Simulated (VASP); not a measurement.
# Fe (Fm-3m) in VASP: single point with r2SCAN

Aim: the single point of Fe with r2SCAN.

Everything below comes from runs of VASP 6.6.1. Logs are shortened: lines on timing, memory, paths and dates and some standing lists are left out, and cuts for length are marked.

### Step 1. The cell of the first run

The structure is cubic, space group Fm-3m (No. 225). Conventional cell: a = 3.514 Å, b = 3.514 Å, c = 3.514 Å, α = 90.00°, β = 90.00°, γ = 90.00°. Fe (site symmetry m-3m) has 12 Fe at 2.48 Å within 3.3 Å.

This isn't the form of Fe at room conditions, which is bcc.

### Step 2. Single point, r2SCAN

File POSCAR:

```
Fe
1.0
    0.0000000000      1.7568610000      1.7568610000
    1.7568610000      0.0000000000      1.7568610000
    1.7568610000      1.7568610000      0.0000000000
Fe
1
Direct
    0.0000000000      0.0000000000      0.0000000000
```

File INCAR.step1:

```
  PREC = Accurate
  ENCUT = 660
  ISMEAR = -1
  SIGMA = 0.0131
  LREAL = F
  LASPH = T
  NELM = 120
  NBANDS = 10
  GGA = PE
  ALGO = Normal
  EDIFF = 1E-5
  LWAVE = T
  LCHARG = F
  GGA_COMPAT = F
```

File INCAR.step2:

```
  PREC = Accurate
  ENCUT = 660
  EDIFF = 1E-6
  ISMEAR = -1
  SIGMA = 0.0131
  LREAL = F
  LASPH = T
  NELM = 120
  ALGO = Normal
  ISIF = 2
  LWAVE = F
  LCHARG = T
  METAGGA = R2SCAN
  LMIXTAU = T
  LELF = T
  LVHAR = T
  NBANDS = 10
  ISTART = 1
  GGA_COMPAT = F
```

File KPOINTS:

```
Automatic mesh
0
Gamma
  16 16 16
```

Potentials or basis: VASP PAW PBE potentials, release 64 (Fe).

Run with:

```console
$ cat potpaw_PBE.64/Fe/POTCAR > POTCAR
$ cp INCAR.step1 INCAR
$ mpirun -np 1 vasp_std > vasp.out
$ cp INCAR.step2 INCAR
$ mpirun -np 1 vasp_std > vasp.out
```

OUTCAR:

```text
PREC = Accurate
   ENCUT = 660
   EDIFF = 1E-6
   ISMEAR = -1
   LREAL = F
   LASPH = T
   NELM = 120
   ISIF = 2
   METAGGA = R2SCAN
   ISTART = 1

 ion  position               nearest neighbor table
   1  0.000  0.000  0.000-

  LATTYP: Found a face centered cubic cell.
 ALAT       =     3.5137220000

  Lattice vectors:

 A1 = (   0.0000000000,   1.7568610000,   1.7568610000)
 A2 = (   1.7568610000,   0.0000000000,   1.7568610000)
 A3 = (   1.7568610000,   1.7568610000,   0.0000000000)

Analysis of symmetry for initial positions (statically):
=====================================================================
 Subroutine PRICEL returns:
 Original cell was already a primitive cell.

 Routine SETGRP: Setting up the symmetry group for a
 face centered cubic supercell.

 Subroutine GETGRP returns: Found 48 space group operations
 (whereof 48 operations were pure point group operations)
 out of a pool of 48 trial point group operations.

The static configuration has the point symmetry O_h .

Analysis of symmetry for dynamics (positions and initial velocities):
=====================================================================
 Subroutine PRICEL returns:
 Original cell was already a primitive cell.

 Routine SETGRP: Setting up the symmetry group for a
 face centered cubic supercell.

 Subroutine GETGRP returns: Found 48 space group operations
 (whereof 48 operations were pure point group operations)
 out of a pool of 48 trial point group operations.

The dynamic configuration has the point symmetry O_h .

 Subroutine INISYM returns: Found 48 space group operations
 (whereof 48 operations are pure point group operations),
 and found     1 'primitive' translations

----------------------------------------------------------------------------------------

                                     Primitive cell

  volume of cell :      10.8453

  direct lattice vectors                    reciprocal lattice vectors
     0.000000000  1.756861000  1.756861000    -0.284598497  0.284598497  0.284598497
     1.756861000  0.000000000  1.756861000     0.284598497 -0.284598497  0.284598497
     1.756861000  1.756861000  0.000000000     0.284598497  0.284598497 -0.284598497

  length of vectors
     2.484576653  2.484576653  2.484576653     0.492939057  0.492939057  0.492939057

  position of ions in fractional coordinates (direct lattice)
     0.000000000  0.000000000  0.000000000

  ion indices of the primitive-cell ions
   primitive index   ion index
                 1           1

----------------------------------------------------------------------------------------

 KPOINTS: Automatic mesh

Automatic generation of k-mesh.
 Grid dimensions read from file:
 generate k-points for:   16   16   16

 Generating k-lattice:

  Cartesian coordinates                     Fractional coordinates (reciprocal lattice)
    -0.017787406  0.017787406  0.017787406     0.062500000  0.000000000  0.000000000
     0.017787406 -0.017787406  0.017787406     0.000000000  0.062500000  0.000000000
     0.017787406  0.017787406 -0.017787406     0.000000000  0.000000000  0.062500000

  Length of vectors
     0.030808691  0.030808691  0.030808691

  Shift w.r.t. Gamma in fractional coordinates (k-lattice)
     0.000000000  0.000000000  0.000000000

 Subroutine IBZKPT returns following result:
 ===========================================

 Found    145 irreducible k-points:

 Following reciprocal coordinates:
            Coordinates               Weight
  0.000000  0.000000  0.000000      1.000000
  0.062500  0.000000  0.000000      8.000000
  0.125000  0.000000  0.000000      8.000000
  0.187500  0.000000  0.000000      8.000000
  0.250000  0.000000  0.000000      8.000000
  0.312500  0.000000  0.000000      8.000000
[... 16 lines left out ...]
 -0.125000  0.062500  0.000000     24.000000
 -0.062500  0.062500  0.000000     12.000000
 [... further k-points ...]
   k-points           NKPTS =    145   k-points in BZ     NKDIM =    145   number of bands    NBANDS=     10
   number of dos      NEDOS =    301   number of ions     NIONS =      1
   total plane-waves  NPLWV =  13824
   dimension x,y,z NGX =    24 NGY =   24 NGZ =   24
   dimension x,y,z NGXF=    48 NGYF=   48 NGZF=   48
   ions per type =               1
   NGX,Y,Z   is equivalent  to a cutoff of  16.06, 16.06, 16.06 a.u.
   NGXF,Y,Z  is equivalent  to a cutoff of  32.12, 32.12, 32.12 a.u.
 SYSTEM =  unknown system
   PREC   = accura    normal or accurate (medium, high low for compatibility)
   ISTART =      1    job   : 0-new  1-cont  2-samecut
   ICHARG =      0    charge: 1-file 2-atom 10-const
   ISPIN  =      1    spin polarized calculation?
   LNONCOLLINEAR =      F non collinear calculations
   LSORBIT =      F    spin-orbit coupling
   LASPH  =      T    aspherical Exc in radial PAW
   ENCUT  =  660.0 eV  48.51 Ry    6.96 a.u.   5.20  5.20  5.20*2*pi/ulx,y,z
   NELM   =    120;   NELMIN=  2; NELMDL=  0     # of ELM steps
   EDIFF  = 0.1E-05   stopping-criterion for ELM
   LREAL  =      F    real-space projection
   EDIFFG = 0.1E-04   stopping-criterion for IOM
   NSW    =      0    number of steps for IOM
   IBRION =     -1    ionic relax: 0-MD 1-quasi-New 2-CG
   NFREE  =      0    steps in history (QN), initial steepest desc. (CG)
   ISIF   =      2    stress and relaxation
   ISYM   =      2    0-nonsym 1-usesym 2-fastsym
   POTIM  = 0.5000    time-step for ionic-motion
   TEBEG  =    0.0;   TEEND  =   0.0 temperature during run
   PSTRESS=    0.0 pullay stress
   NELECT =       8.0000    total number of electrons
   NUPDOWN=      -1.0000    fix difference up-down
   EMIN   =  10.00;   EMAX   =-10.00  energy-range for DOS
   EFERMI =   0.00;   METHOD = LEGACY
   ISMEAR =    -1;   SIGMA  =   0.01  broadening in eV -4-tet -1-fermi 0-gaus
   EFERMI_NEDOS =   21; number of points for ismear=-14 and -15
   IALGO  =     38    algorithm
   IMIX   =      4    mixing-type and parameters
     AMIX     =   0.40;   BMIX     =  1.00
     AMIX_MAG =   1.60;   BMIX_MAG =  1.00
  volume/ion in A,a.u.               =      10.85        73.19
  Fermi-wavevector in a.u.,A,eV,Ry     =   1.479190  2.795265 29.769607  2.188004
  Thomas-Fermi vector in A             =   2.593379
   LORBIT       =      0    0 simple, 1 ext, 2 COOP (PROOUT), +10 PAW based schemes
   METAGGA = R2SCAN    functional components
   LHFCALC =     F    Hartree Fock is set to
   AEXX    =    0.0000 exact exchange contribution
   IVDW    =     0    specifies the selected vdW correction
   LEPSILON=     F    determine dielectric tensor
   LRPA    =     F    only Hartree local field effects (RPA)
 non-spin polarized calculation
  energy-cutoff  :      660.00
  volume of cell :       10.85
 maximum number of plane-waves:       444
 NGX is ok and might be reduce to    24

 number of electron       7.9999999 magnetization

 Free energy of the ion-electron system (eV)
  ---------------------------------------------------
  ext. energy  EPLUGINS =         0.00000000
  ---------------------------------------------------
  free energy    TOTEN  =       -13.54058101 eV

  energy without entropy =      -13.53983194  energy(sigma->0) =      -13.54020648

 E-fermi :   6.0242     XC(G=0): -14.6216

 val. band max:        6.0233376899   @ k =   0.1875   0.0625   0.0000
 cond. band min:       6.0346402432   @ k =   0.4375   0.3125   0.1250
 fundamental gap:      0.0113025533
 Fermi energy:         6.0242463935

 k-point     1 :       0.0000    0.0000    0.0000
  band No.  band energies     occupation
      1      -2.9621      2.00000
      2       4.4942      2.00000
      3       4.4942      2.00000
      4       4.4942      2.00000
      5       5.9148      1.99953
      6       5.9148      1.99953
      7      29.8712      0.00000
      8      35.4036      0.00000
      9      35.4036      0.00000
     10      35.4036      0.00000

 k-point     2 :       0.0625    0.0000    0.0000
  band No.  band energies     occupation
      1      -2.7960      2.00000
      2       4.4337      2.00000
      3       4.5404      2.00000
      4       4.5404      2.00000
      5       5.8933      1.99991
      6       5.8933      1.99991
      7      29.6098      0.00000
      8      33.4408      0.00000
      9      35.1122      0.00000
     10      35.1122      0.00000

 k-point     3 :       0.1250    0.0000    0.0000
  band No.  band energies     occupation
      1      -2.3099      2.00000
      2       4.2740      2.00000
      3       4.6537      2.00000
      4       4.6537      2.00000
      5       5.8541      2.00000
      6       5.8541      2.00000
      7      28.1233      0.00000
      8      31.5947      0.00000
      9      34.5615      0.00000
     10      34.5615      0.00000

 k-point     4 :       0.1875    0.0000    0.0000
  band No.  band energies     occupation
      1      -1.5459      2.00000
      2       4.0784      2.00000
      3       4.7520      2.00000
      4       4.7520      2.00000
      5       5.8786      1.99997
      6       5.8786      1.99997
      7      25.3387      0.00000
      8      30.8704      0.00000
      9      34.0520      0.00000
     10      34.0520      0.00000
[... 222 lines left out ...]
 k-point    22 :      -0.1875    0.0625    0.0000
  band No.  band energies     occupation
      1      -1.1107      2.00000
      2       3.9509      2.00000
      3       4.7609      2.00000
      4       4.8373      2.00000
      5       5.6981      2.00000
      6       6.1532      0.00011
      7      24.4332      0.00000
      8      29.2892      0.00000
      9      33.3758      0.00000
     10      35.8299      0.00000

 k-point    23 :      -0.1250    0.0625    0.0000
  band No.  band energies     occupation
      1      -1.9432      2.00000
      2       4.1405      2.00000
      3       4.7338      2.00000
      4       4.7432      2.00000
      5       5.6897      2.00000
      6       5.9926      1.83570
      7      27.3335      0.00000
      8      30.0195      0.00000
      9      33.7549      0.00000
     10      36.0387      0.00000

 k-point    24 :      -0.0625    0.0625    0.0000
  band No.  band energies     occupation
      1      -2.5233      2.00000
      2       4.3261      2.00000
      3       4.6075      2.00000
      4       4.6287      2.00000
      5       5.7931      2.00000
      6       5.9346      1.99787
      7      29.1174      0.00000
      8      31.7442      0.00000
      9      33.9799      0.00000
     10      35.9272      0.00000

 [... further k-points ...]

------------------------ aborting loop because EDIFF is reached ----------------------------------------

  FORCE on cell =-STRESS in cart. coord.  units (eV):
  Direction    XX          YY          ZZ          XY          YZ          ZX
  --------------------------------------------------------------------------------------
  -------------------------------------------------------------------------------------
  Total       -1.5375686     -1.5375686     -1.5375686      0.0000000      0.0000000      0.0000000
  in kB     -227.1448420   -227.1448420   -227.1448420      0.0000000      0.0000000      0.0000000
  external PRESSURE =    -227.1448420 kB  Pullay stress =       0.0000000 kB

 VOLUME and BASIS-vectors are now :
 -----------------------------------------------------------------------------
  energy-cutoff  :      660.00
  volume of cell :       10.85
      direct lattice vectors                 reciprocal lattice vectors
     0.000000000  1.756861000  1.756861000    -0.284598497  0.284598497  0.284598497
     1.756861000  0.000000000  1.756861000     0.284598497 -0.284598497  0.284598497
     1.756861000  1.756861000  0.000000000     0.284598497  0.284598497 -0.284598497

 POSITION                                       TOTAL-FORCE (eV/Angst)
 -----------------------------------------------------------------------------------
      0.00000      0.00000      0.00000         0.000000      0.000000      0.000000
 -----------------------------------------------------------------------------------
    total drift:                               -0.000000     -0.000000     -0.000000

  FREE ENERGIE OF THE ION-ELECTRON SYSTEM (eV)
  ---------------------------------------------------
  free  energy   TOTEN  =       -13.5405810124 eV

  energy  without entropy=      -13.5398319429  energy(sigma->0) =      -13.54020648
```

Run time: 95 s. Hardware: 1 thread of AMD EPYC 7R43 (Zen 3), shared host; peak memory 0.13 GiB.

Results:

```yaml
Free_energy: -13.5406 eV
Pressure: -22.7 GPa
Band_gap_on_the_k_mesh: zero (bands 4 and 5 overlap by 2.01 eV)
```

Levels at points of the mesh, in eV from the Fermi level:
```tsv
k point	band 1	band 2	band 3	band 4	band 5	band 6	band 7	band 8
(0.00, 0.00, 0.00)	-8.99	-1.53	-1.53	-1.53	-0.11	-0.11	23.85	29.38
(0.50, 0.00, 0.00)	-4.72	-1.64	-1.64	0.07	0.92	0.92	8.09	22.41
(0.50, 0.50, 0.00)	-4.78	-4.02	0.86	1.20	1.20	3.14	11.46	16.42
```

Caveat: the cell stands under tension; the PAW data sets were made with another functional, which shifts forces and pressure a little; the run has no spin polarisation.
